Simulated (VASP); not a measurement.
Write the native input for VASP 6.6.1 that does the following.

| Property | Result |
| --- | --- |
| Task | single point |
| Functional | PBE |
| Potentials or basis | VASP PAW PBE potentials, release 64 (Sn_d, O_h) |
| Cutoff | 1000 eV |
| k mesh | 3 × 3 × 3 |
| Occupations | gaussian, width 0.02 eV |
| Spin | no spin polarisation |
| Dipole correction | no |
| Further INCAR settings | ALGO = Normal; EDIFF = 1e-06; NBANDS = 67 |

The structure of Sn4O9 (a cell with a defect) lies in POSCAR:

```
Sn4O9
1.0
    0.0000000000      4.8271903414     -3.2381522502
    0.0000000000     -4.8271903414     -3.2381522502
   -4.8271903414      0.0000000000      3.2381522502
Sn O
4 9
Direct
    0.2601096918      0.7496402123      0.5097499427
    0.7526765541      0.2496686285      0.5023452212
    0.0042379154      0.0017207161      0.0018288071
    0.5001080524      0.4975908531      0.0018288071
    0.5665342153      0.7496365870      0.8161708409
    0.0587571626      0.2496754681      0.8084325920
    0.9489640251      0.8640083944      0.3129725354
    0.4459275147      0.2496532987      0.1955808521
    0.4985862352      0.1867853959      0.6921403060
    0.0053548419      0.6935541390      0.6921403060
    0.4986487440      0.8057841365      0.3111522218
    0.0053680467      0.3125034392      0.3111522218
   -0.0509527262      0.6352348416      0.0842821541
```

One way to write it, as run:

INCAR

```
SYSTEM = Sn4O9
PREC = Accurate
ENCUT = 1000
EDIFF = 1E-6
ISMEAR = 0
SIGMA = 0.02
LREAL = .FALSE.
LASPH = .TRUE.
NELM = 120
ALGO = Normal
ISIF = 2
LWAVE = .FALSE.
LCHARG = .FALSE.
GGA = PE
NBANDS = 67
GGA_COMPAT = .FALSE.
```

KPOINTS

```
Automatic mesh
0
G
  3 3 3
  0 0 0
```

Potentials or basis: VASP PAW PBE potentials, release 64 (Sn_d, O_h).

The run is started by

```console
$ cat potpaw_PBE.64/Sn_d/POTCAR potpaw_PBE.64/O_h/POTCAR > POTCAR
$ mpirun -np 1 vasp_std > vasp.out
```

Results of the run:

```json
{"Pressure": "6.7 GPa", "Largest force": "0.043 eV/Å", "Band gap on the k mesh": "0.08 eV"}
```

Caveat: the k points lie up to 0.45 Å⁻¹ apart; spin-orbit coupling is left out, which moves the levels of the heavy elements.

Run time: 6.8 min on 1 thread of Intel(R) Xeon(R) Platinum 8259CL CPU @ 2.50GHz (Skylake/Cascade Lake), with other jobs on the host, peak memory 0.58 GiB.
